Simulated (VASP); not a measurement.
A run of VASP 6.6.1 is set up as follows.

Contents of INCAR:

```
SYSTEM = Si2Sn
ALGO = Normal
EDIFF = 1E-6
ENCUT = 500
GGA = PE
GGA_COMPAT = .FALSE.
ISIF = 2
ISMEAR = 0
LASPH = .TRUE.
LCHARG = .FALSE.
LREAL = .FALSE.
LWAVE = .FALSE.
NBANDS = 18
NELM = 120
PREC = Accurate
SIGMA = 0.2
```

The input KPOINTS:

```
k-points
0
G
  5 5 5
  0 0 0
```

The input POSCAR:

```
Si2Sn
1.0
    2.6439922950     -2.3167714872     -0.4191359521
    2.6439922950      2.3167714872     -0.4191359521
   -1.1347598102      0.0000000000      5.2411856077
Si Sn
2 1
Direct
    0.2469485513      0.2469485513      0.5766777005
    0.7530514487      0.7530514487      0.4233222995
    0.0000000000      0.0000000000      0.0000000000
```

Potentials or basis: VASP PAW PBE potentials, release 64 (Si, Sn_d).

The run is started by

```bash
$ cat potpaw_PBE.64/Si/POTCAR potpaw_PBE.64/Sn_d/POTCAR > POTCAR
$ mpirun -np 1 vasp_std > vasp.out
```

Question: Estimate the pressure.

Answer: 0.1 GPa.

Question: What does it give for the largest force?

Answer: 0.070 eV/Å.

Question: Predict the band gap on the k mesh.

Answer: Zero (bands 11 and 12 overlap by 2.78 eV).

Forces on the atoms (eV/Å):
```
Si   0.070  0.000  0.006
Si  -0.070  0.000 -0.006
Sn   0.000  0.000  0.000
```

Caveat: the k points lie up to 0.37 Å⁻¹ apart, too coarse for converged energies and pressures of a metal; spin-orbit coupling is left out, which moves the levels of the heavy elements.

Run time: the PBE single point behind this (3 atoms in its input) took 25 s of wall time on one MPI rank of Intel Xeon 8481C. The host was shared, so the time is rough.
